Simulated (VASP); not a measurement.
FeGe:

```
CELL_PARAMETERS angstrom
4.68900 0.00000 0.00000
0.00000 4.68900 0.00000
0.00000 0.00000 4.68900
ATOMIC_POSITIONS crystal
Ge 0.15800 0.34200 0.65800
Ge 0.34200 0.65800 0.15800
Ge 0.65800 0.15800 0.34200
Ge 0.84200 0.84200 0.84200
Fe 0.86500 0.63500 0.36500
Fe 0.63500 0.36500 0.86500
Fe 0.36500 0.86500 0.63500
Fe 0.13500 0.13500 0.13500
```

Base run:

| Quantity | Value |
| --- | --- |
| Program | VASP 6.6.1 |
| Functional | PBEsol |
| Potentials or basis | VASP PAW PBE potentials, release 64 (Ge_d, Fe) |
| Cutoff | 520 eV |
| k mesh | 5 × 5 × 5 |
| Occupations | fermi-dirac, width 0.05 eV |
| Spin | collinear spin, ferromagnetic start |
| Starting moments | [0.0, 0.0, 0.0, 0.0, 4.5, 4.5, 4.5, 4.5] μB |
| Fixed moment | 18 μB |

Its results: pressure 43.8 GPa; site moments Ge +0.49; Fe +3.63 μB; largest force 1.598 eV/Å.

Q: The run is repeated on the same cell with these changes: fixed moment from 18 μB to 12 μB; moments at the start from [0.0, 0.0, 0.0, 0.0, 4.5, 4.5, 4.5, 4.5] to [0.0, 0.0, 0.0, 0.0, 3.0, 3.0, 3.0, 3.0]. What comes out?

A: Pressure 15.4 GPa; site moments Ge +0.11; Fe +2.81 μB; largest force 0.691 eV/Å.

Caveats: the cell stands under pressure; the PAW data sets were made with another functional, which shifts forces and pressure a little; the total moment is fixed, so each spin has its own Fermi level and the state may be an excited one.

Of two timed runs behind this (PBEsol single point; inputs of 8 atoms), the shorter took 2.8 min of wall time and the longer 3.5 min, on one MPI rank of AMD EPYC 7R13 (Zen 3). Launch command: `mpirun -np 1 vasp_std > vasp.out`. The hosts were shared with other jobs, which can slow a run.
